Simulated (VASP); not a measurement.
Crystal: Be.

```
Be
1.0
     2.26460    0.00000    0.00000
    -1.13230    1.96120    0.00000
     0.00000    0.00000    3.56126
Be
2
Direct
  0.33333 0.66667 0.25000
  0.66667 0.33333 0.75000
```

Program: VASP 6.6.1. Alike in all runs: task single point; level r2SCAN; potentials or basis VASP PAW PBE potentials, release 64 (Be); no spin polarisation; cell as given; k mesh 16 × 16 × 9; cutoff (eV) 520.

Problem. Order these runs on this cell by their pressure, lowest first.
A. smearing fermi-dirac 0.6 eV
B. smearing fermi-dirac 1 eV
C. smearing gaussian 0.01 eV

Solution. C (0.2 GPa), A (1.8 GPa), B (5.8 GPa).

Caveats: the PAW data sets were made with another functional, which shifts forces and pressure a little; so wide a smearing shifts energies and pressures (at least some runs); the cell stands under pressure (at least some runs).

Time and hardware: 3 timed runs behind this (r2SCAN single point; inputs of 2 atoms) took 26 to 60 s of wall time each, on one MPI rank of Intel Xeon 8481C. Launch command: `mpirun -np 1 vasp_std > vasp.out`. The hosts were shared with other jobs, which can slow a run.
